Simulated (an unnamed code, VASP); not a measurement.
F: VASP beside the unnamed code

File INCAR:

```
SYSTEM = F
  PREC = Accurate
  ENCUT = 600
  EDIFF = 1E-6
  ISMEAR = 0
  SIGMA = 0.02
  LREAL = .FALSE.
  LASPH = .TRUE.
  NELM = 60
  ALGO = Normal
  ISIF = 3
  LWAVE = .FALSE.
  LCHARG = .FALSE.
  GGA = PS
  IBRION = 2
  NSW = 100
  EDIFFG = -0.005
```

Contents of KPOINTS:

```
Automatic mesh
0
G
  8 8 4
  0 0 0
```

File POSCAR:

```
F
1.0
    3.0099985031     -1.7886620590      0.1836766108
    3.0099985031      1.7886620590      0.1836766108
   -1.1950650095      0.0000000000      6.6816981480
F
4
Direct
    0.9211024913      0.5858463638      0.0939992909
    0.4141536362      0.0788975087      0.4060007091
    0.0788975087      0.4141536362      0.9060007091
    0.5858463638      0.9211024913      0.5939992909
```

Input for the unnamed code:

```yaml
crystal:
  lattice:
    - [3.0099985031, -1.788662059, 0.1836766108]
    - [3.0099985031, 1.788662059, 0.1836766108]
    - [-1.1950650095, 0.0, 6.681698148]
  atoms:
    - { symbol: F, position: [0.9211024913, 0.5858463638, 0.0939992909] }
    - { symbol: F, position: [0.4141536362, 0.0788975087, 0.4060007091] }
    - { symbol: F, position: [0.0788975087, 0.4141536362, 0.9060007091] }
    - { symbol: F, position: [0.5858463638, 0.9211024913, 0.5939992909] }
basis:
  ecutwfc: 420
kpoints:
  mp_grid: { grid: [8, 8, 4] }
hamiltonian:
  xc: pbesol
scf:
  occupations: { method: gaussian, width: 0.02 }
output:
  forces: true
  stress: true
  eigenvalues: true
  write_density: true
  write_potential: true
  elf: true
  volumetric_format: npy
relax:
  adjacent_minimum: "off"
  f_tol: 0.005
  max_steps: 80
  cell: { stress_tol: 0.05 }
```

Alike in both runs: task relaxation of cell and atoms; functional PBEsol; k mesh 8 × 8 × 4; occupations gaussian, width 0.02 eV; no spin polarisation.

|  | VASP | unnamed code |
| --- | --- | --- |
| version | VASP 6.6.1 | unnamed code |
| potentials or method | VASP PAW PBE potentials, release 64 (F) | scalar-relativistic, plane waves, PAW |
| plane-wave cutoff (eV) | 600 | 420 |
| valence electrons in the cell | 28 | 28 |

The unnamed code gave:

```
gap on the k mesh at the Fermi level, each at its own relaxed structure (eV)  : 3.17
relaxed volume (Å³/atom)                                                      : 18.18
relaxed length of the cell vector where the two differ most in proportion (Å) : 3.506
```

**Question.** Estimate VASP's values.

**Answer.** gap on the k mesh at the Fermi level, each at its own relaxed structure (eV): 2.78; relaxed volume (Å³/atom): 14.92; relaxed length of the cell vector where the two differ most in proportion (Å): 3.233.

VASP's potentials were made for PBE, not for PBEsol. One of these differences is far larger than is usual between the two programs; its cause wasn't traced.

Noted on VASP's run: the volume moved by over 15 %.

Run times:

- unnamed code: 8.9 s of wall time on 1 thread of an Arm Neoverse V2, started by `dft run input.yaml --threads 1 --pin off --max-ram 2560MiB --backend cpu --events-out ev --progress --plain --runs-dir out`.

Each run was timed once on a host shared with other jobs, which can slow it. The unnamed code's time covers its whole relaxation, of 2 steps. The unnamed code was a development build. These times show the scale of the cost.
